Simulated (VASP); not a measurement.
# TiGe2Se3 (P-3m1) in VASP: further runs

The runs below take TiGe2Se3 through single point, with PBE.

Everything below comes from runs of VASP 6.6.1. Logs are shortened: lines on timing, memory, paths and dates and some standing lists are left out, and cuts for length are marked.

### 1 The cell of the first run

Symmetry: P-3m1, No. 164, trigonal system. Conventional cell: a = 4.913 Å, b = 4.913 Å, c = 5.637 Å, α = 90.00°, β = 90.00°, γ = 120.00°. Within 3.7 Å of Ti (site symmetry -3m) lie 8 Se at 2.82 to 2.91 Å and 6 Ge at 3.43 Å. Ge (site symmetry 3m) has 8 Se at 2.59 to 3.11 Å and 3 Ge at 3.34 Å and 3 Ti at 3.43 Å within 3.5 Å. Se (site symmetry 3m) has 5 Ge at 2.59 to 3.11 Å and 3 Ti at 2.91 Å and 3 Se at 3.13 Å within 3.4 Å. Se (site symmetry -3m) has 2 Ti at 2.82 Å and 6 Ge at 2.97 Å and 6 Se at 3.56 Å within 3.7 Å.

The cell was generated, and may not be a known phase.

### 2 Single point, PBE, collinear spin

File INCAR:

```
PREC = Accurate ; ENCUT = 520
EDIFF = 1E-6 ; ISMEAR = 0
SIGMA = 0.1 ; LREAL = False
LASPH = True ; NELM = 150
ALGO = Normal ; ISIF = 2
LWAVE = False ; LCHARG = False
ISPIN = 2 ; MAGMOM = 1 0 0 0 0 0
LORBIT = 11 ; LMAXMIX = 4
GGA = PE ; NBANDS = 42
```

File KPOINTS:

```
regular mesh
0
Gamma
  6 6 4
```

File POSCAR:

```
TiGe2Se3
1.0
    4.9126662071      0.0000000000      0.0000000000
   -2.4563331035      4.2544937356      0.0000000000
    0.0000000000      0.0000000000      5.6365577109
Ti Ge Se
1 2 3
Direct
    0.0000000000      0.0000000000      0.5000000000
    0.3333333333      0.6666666667      0.1571097432
    0.6666666667      0.3333333333      0.8428902568
    0.3333333333      0.6666666667      0.6168414053
    0.6666666667      0.3333333333      0.3831585947
    0.0000000000      0.0000000000      0.0000000000
```

Potentials or basis: VASP PAW PBE potentials, release 64 (Ti_sv, Ge_d, Se).

Launch:

```sh
> cat potpaw_PBE.64/Ti_sv/POTCAR potpaw_PBE.64/Ge_d/POTCAR potpaw_PBE.64/Se/POTCAR > POTCAR
> mpirun -np 1 vasp_std > vasp.out
```

OUTCAR:

```text
PREC = Accurate
   ENCUT = 520
   EDIFF = 1E-6
   ISMEAR = 0
   LREAL = False
   LASPH = True
   NELM = 150
   ISIF = 2
   ISPIN = 2
   LORBIT = 11
   GGA = PE

 ion  position               nearest neighbor table
   1  0.000  0.000  0.500-   6 2.82   6 2.82
   2  0.333  0.667  0.157-   4 2.59
   3  0.667  0.333  0.843-   5 2.59
   4  0.333  0.667  0.617-   2 2.59
   5  0.667  0.333  0.383-   3 2.59
   6  0.000  0.000  0.000-   1 2.82   1 2.82

  LATTYP: Found a hexagonal cell.
 ALAT       =     4.9126662071
 C/A-ratio  =     1.1473520637

  Lattice vectors:

 A1 = (   4.9126662071,   0.0000000000,   0.0000000000)
 A2 = (  -2.4563331035,   4.2544937356,   0.0000000000)
 A3 = (   0.0000000000,   0.0000000000,   5.6365577109)

Analysis of symmetry for initial positions (statically):
=====================================================================
 Subroutine PRICEL returns:
 Original cell was already a primitive cell.

 Routine SETGRP: Setting up the symmetry group for a
 hexagonal supercell.

 Subroutine GETGRP returns: Found 12 space group operations
 (whereof 12 operations were pure point group operations)
 out of a pool of 24 trial point group operations.

The static configuration has the point symmetry D_3d.

Analysis of symmetry for dynamics (positions and initial velocities):
=====================================================================
 Subroutine PRICEL returns:
 Original cell was already a primitive cell.

 Routine SETGRP: Setting up the symmetry group for a
 hexagonal supercell.

 Subroutine GETGRP returns: Found 12 space group operations
 (whereof 12 operations were pure point group operations)
 out of a pool of 24 trial point group operations.

The dynamic configuration has the point symmetry D_3d.

Analysis of structural, dynamic, and magnetic symmetry:
=====================================================================
 Subroutine PRICEL returns:
 Original cell was already a primitive cell.

 Routine SETGRP: Setting up the symmetry group for a
 hexagonal supercell.

 Subroutine GETGRP returns: Found 12 space group operations
 (whereof 12 operations were pure point group operations)
 out of a pool of 24 trial point group operations.

The overall configuration has the point symmetry D_3d.

 Subroutine INISYM returns: Found 12 space group operations
 (whereof 12 operations are pure point group operations),
 and found     1 'primitive' translations

----------------------------------------------------------------------------------------

                                     Primitive cell

  volume of cell :     117.8092

  direct lattice vectors                    reciprocal lattice vectors
     4.912666207  0.000000000  0.000000000     0.203555454  0.117522796  0.000000000
    -2.456333104  4.254493736  0.000000000     0.000000000  0.235045592  0.000000000
     0.000000000  0.000000000  5.636557711     0.000000000  0.000000000  0.177413246

  length of vectors
     4.912666207  4.912666207  5.636557711     0.235045592  0.235045592  0.177413246

  position of ions in fractional coordinates (direct lattice)
     0.000000000  0.000000000  0.500000000
     0.333333333  0.666666667  0.157109743
     0.666666667  0.333333333  0.842890257
     0.333333333  0.666666667  0.616841405
     0.666666667  0.333333333  0.383158595
     0.000000000  0.000000000  0.000000000

  ion indices of the primitive-cell ions
   primitive index   ion index
                 1           1
                 2           2
                 3           3
                 4           4
                 5           5
                 6           6

----------------------------------------------------------------------------------------

 KPOINTS: regular mesh

Automatic generation of k-mesh.
 Grid dimensions read from file:
 generate k-points for:    6    6    4

 Generating k-lattice:

  Cartesian coordinates                     Fractional coordinates (reciprocal lattice)
     0.033925909  0.019587133  0.000000000     0.166666667  0.000000000  0.000000000
     0.000000000  0.039174265  0.000000000     0.000000000  0.166666667  0.000000000
     0.000000000  0.000000000  0.044353312     0.000000000  0.000000000  0.250000000

  Length of vectors
     0.039174265  0.039174265  0.044353312

  Shift w.r.t. Gamma in fractional coordinates (k-lattice)
     0.000000000  0.000000000  0.000000000

 Subroutine IBZKPT returns following result:
 ===========================================

 Found     24 irreducible k-points:

 Following reciprocal coordinates:
            Coordinates               Weight
  0.000000  0.000000  0.000000      1.000000
  0.166667  0.000000  0.000000      6.000000
  0.333333  0.000000  0.000000      6.000000
  0.500000  0.000000  0.000000      3.000000
  0.166667  0.166667  0.000000      6.000000
  0.333333  0.166667  0.000000     12.000000
[... 16 lines left out ...]
  0.333333  0.166667  0.500000     12.000000
  0.333333  0.333333  0.500000      2.000000
   k-points           NKPTS =     24   k-points in BZ     NKDIM =     24   number of bands    NBANDS=     42
   number of dos      NEDOS =    301   number of ions     NIONS =      6
   total plane-waves  NPLWV =  67200
   dimension x,y,z NGX =    40 NGY =   40 NGZ =   42
   dimension x,y,z NGXF=    80 NGYF=   80 NGZF=   84
   ions per type =               1   2   3
   NGX,Y,Z   is equivalent  to a cutoff of  13.54, 13.54, 12.39 a.u.
   NGXF,Y,Z  is equivalent  to a cutoff of  27.07, 27.07, 24.78 a.u.
 SYSTEM =  unknown system
   PREC   = accura    normal or accurate (medium, high low for compatibility)
   ISTART =      0    job   : 0-new  1-cont  2-samecut
   ICHARG =      2    charge: 1-file 2-atom 10-const
   ISPIN  =      2    spin polarized calculation?
   LNONCOLLINEAR =      F non collinear calculations
   LSORBIT =      F    spin-orbit coupling
   LASPH  =      T    aspherical Exc in radial PAW
   ENCUT  =  520.0 eV  38.22 Ry    6.18 a.u.   9.13  9.13 10.48*2*pi/ulx,y,z
   NELM   =    150;   NELMIN=  2; NELMDL= -5     # of ELM steps
   EDIFF  = 0.1E-05   stopping-criterion for ELM
   LREAL  =      F    real-space projection
   EDIFFG = 0.1E-04   stopping-criterion for IOM
   NSW    =      0    number of steps for IOM
   IBRION =     -1    ionic relax: 0-MD 1-quasi-New 2-CG
   NFREE  =      0    steps in history (QN), initial steepest desc. (CG)
   ISIF   =      2    stress and relaxation
   ISYM   =      2    0-nonsym 1-usesym 2-fastsym
   POTIM  = 0.5000    time-step for ionic-motion
   TEBEG  =    0.0;   TEEND  =   0.0 temperature during run
   PSTRESS=    0.0 pullay stress
   NELECT =      58.0000    total number of electrons
   NUPDOWN=      -1.0000    fix difference up-down
   EMIN   =  10.00;   EMAX   =-10.00  energy-range for DOS
   EFERMI =   0.00;   METHOD = LEGACY
   ISMEAR =     0;   SIGMA  =   0.10  broadening in eV -4-tet -1-fermi 0-gaus
   EFERMI_NEDOS =   21; number of points for ismear=-14 and -15
   IALGO  =     38    algorithm
   IMIX   =      4    mixing-type and parameters
     AMIX     =   0.40;   BMIX     =  1.00
     AMIX_MAG =   1.60;   BMIX_MAG =  1.00
  volume/ion in A,a.u.               =      19.63       132.50
  Fermi-wavevector in a.u.,A,eV,Ry     =   1.292680  2.442812 22.735639  1.671022
  Thomas-Fermi vector in A             =   2.424373
   LORBIT       =     11    0 simple, 1 ext, 2 COOP (PROOUT), +10 PAW based schemes
   GGA     = PE    functional components
   LHFCALC =     F    Hartree Fock is set to
   AEXX    =    0.0000 exact exchange contribution
   IVDW    =     0    specifies the selected vdW correction
   LEPSILON=     F    determine dielectric tensor
   LRPA    =     F    only Hartree local field effects (RPA)
 spin polarized calculation
 Gauss-broadening in eV      SIGMA  =   0.10
  energy-cutoff  :      520.00
  volume of cell :      117.81
 maximum number of plane-waves:      3194
 NGX is ok and might be reduce to    40

 number of electron      58.0000001 magnetization       0.0004345

 number of electron      58.0000001 magnetization      -0.0004049

 Free energy of the ion-electron system (eV)
  ---------------------------------------------------
  ext. energy  EPLUGINS =         0.00000000
  ---------------------------------------------------
  free energy    TOTEN  =       -28.33977937 eV

  energy without entropy =      -28.31720310  energy(sigma->0) =      -28.32849124

 E-fermi :   6.6946     XC(G=0): -10.8297

 val. band max:        6.6812231668   @ k =   0.5000   0.0000   0.5000
 cond. band min:       6.7190124084   @ k =   0.3333   0.1667   0.5000
 fundamental gap:      0.0377892416
 Fermi energy:         6.6945589614

 spin component 1

 k-point     1 :       0.0000    0.0000    0.0000
  band No.  band energies     occupation
      1     -51.3064      1.00000
      2     -27.6158      1.00000
      3     -27.5119      1.00000
      4     -27.5119      1.00000
      5     -18.4457      1.00000
      6     -18.4457      1.00000
[... 33 lines left out ...]
     40      12.4824      0.00000
     41      12.4824      0.00000

 k-point     2 :       0.1667    0.0000    0.0000
  band No.  band energies     occupation
      1     -51.3064      1.00000
      2     -27.6158      1.00000
      3     -27.5125      1.00000
      4     -27.5120      1.00000
      5     -18.4458      1.00000
      6     -18.4448      1.00000
[... 957 lines left out ...]
     40      12.1435      0.00000
     41      12.4551      0.00000

 k-point    24 :       0.3333    0.3333    0.5000
  band No.  band energies     occupation
      1     -51.3063      1.00000
      2     -27.6159      1.00000
      3     -27.5137      1.00000
      4     -27.5137      1.00000
      5     -18.4466      1.00000
      6     -18.4388      1.00000
[... 33 lines left out ...]
     40      12.0747      0.00000
     41      12.2170      0.00000
 Fermi energy:         6.6945589614

 spin component 2

 k-point     1 :       0.0000    0.0000    0.0000
  band No.  band energies     occupation
      1     -51.3066      1.00000
      2     -27.6161      1.00000
      3     -27.5121      1.00000
      4     -27.5121      1.00000
      5     -18.4457      1.00000
      6     -18.4457      1.00000
[... 33 lines left out ...]
     40      12.4822      0.00000
     41      12.4822      0.00000

 k-point     2 :       0.1667    0.0000    0.0000
  band No.  band energies     occupation
      1     -51.3066      1.00000
      2     -27.6161      1.00000
      3     -27.5128      1.00000
      4     -27.5122      1.00000
      5     -18.4458      1.00000
      6     -18.4448      1.00000
[... 957 lines left out ...]
     40      12.1434      0.00000
     41      12.4550      0.00000

 k-point    24 :       0.3333    0.3333    0.5000
  band No.  band energies     occupation
      1     -51.3065      1.00000
      2     -27.6162      1.00000
      3     -27.5139      1.00000
      4     -27.5139      1.00000
      5     -18.4466      1.00000
      6     -18.4388      1.00000
[... 33 lines left out ...]
     40      12.0746      0.00000
     41      12.2169      0.00000
 [bands above 41 left out]

------------------------ aborting loop because EDIFF is reached ----------------------------------------

  FORCE on cell =-STRESS in cart. coord.  units (eV):
  Direction    XX          YY          ZZ          XY          YZ          ZX
  --------------------------------------------------------------------------------------
  -------------------------------------------------------------------------------------
  Total       -0.0987171     -0.0987171     -0.5634192     -0.0000000      0.0000000     -0.0000000
  in kB       -1.3425297     -1.3425297     -7.6623700     -0.0000000      0.0000000     -0.0000000
  external PRESSURE =      -3.4491431 kB  Pullay stress =       0.0000000 kB

 VOLUME and BASIS-vectors are now :
 -----------------------------------------------------------------------------
  energy-cutoff  :      520.00
  volume of cell :      117.81
      direct lattice vectors                 reciprocal lattice vectors
     4.912666207  0.000000000  0.000000000     0.203555454  0.117522796  0.000000000
    -2.456333104  4.254493736  0.000000000     0.000000000  0.235045592  0.000000000
     0.000000000  0.000000000  5.636557711     0.000000000  0.000000000  0.177413246

 POSITION                                       TOTAL-FORCE (eV/Angst)
 -----------------------------------------------------------------------------------
      0.00000      0.00000      2.81828        -0.000000      0.000000      0.000000
     -0.00000      2.83633      0.88556         0.000000      0.000000     -0.021981
      2.45633      1.41816      4.75100        -0.000000      0.000000      0.021981
     -0.00000      2.83633      3.47686         0.000000      0.000000     -0.057817
      2.45633      1.41816      2.15970        -0.000000     -0.000000      0.057817
      0.00000      0.00000      0.00000        -0.000000      0.000000      0.000000
 -----------------------------------------------------------------------------------
    total drift:                                0.000000     -0.000000     -0.000000

  FREE ENERGIE OF THE ION-ELECTRON SYSTEM (eV)
  ---------------------------------------------------
  free  energy   TOTEN  =       -28.3397793694 eV

  energy  without entropy=      -28.3172031021  energy(sigma->0) =      -28.32849124

 total charge

# of ion       s       p       d       tot
------------------------------------------
    1        2.121   6.051   1.836  10.008
    2        1.335   0.750  10.020  12.105
    3        1.335   0.750  10.020  12.105
    4        1.488   2.273   0.051   3.812
    5        1.488   2.273   0.051   3.812
    6        1.484   2.247   0.047   3.777
--------------------------------------------------
tot          9.251  14.344  22.025  45.620

 magnetization (x)

# of ion       s       p       d       tot
------------------------------------------
    1        0.000  -0.000  -0.000  -0.000
    2       -0.000   0.000  -0.000   0.000
    3       -0.000   0.000  -0.000   0.000
    4       -0.000  -0.000  -0.000  -0.000
    5       -0.000  -0.000  -0.000  -0.000
    6        0.000  -0.000  -0.000  -0.000
--------------------------------------------------
tot          0.000  -0.000  -0.000  -0.000
```

Wall time 8 min (1 thread of AMD EPYC 7R13, shared host); peak memory 0.42 GiB.

Results:

```
Free energy                                           : -28.3398 eV
Pressure                                              : -0.3 GPa
Largest force                                         : 0.058 eV/Å
Band gap on the k mesh                                : zero (filled and empty bands overlap)
Net moment                                            : 0.00 μB per cell
Valence electrons inside the program's atomic spheres : Ti 10.01; Ge 12.11; Se 3.81, 3.78 (each value once)
```

Forces in eV/Å, atoms in the order of the input:
```
Ti   0.000  0.000  0.000
Ge   0.000  0.000 -0.022
Ge   0.000  0.000  0.022
Se   0.000  0.000 -0.058
Se   0.000  0.000  0.058
Se   0.000  0.000  0.000
```

Stress tensor (GPa, compression positive):
```
-0.13  0.00  0.00
 0.00 -0.13  0.00
 0.00  0.00 -0.77
```

(Continued in part 2 of 2.)

The gap in the log of VASP goes by the Fermi energy; the results here count the filled bands.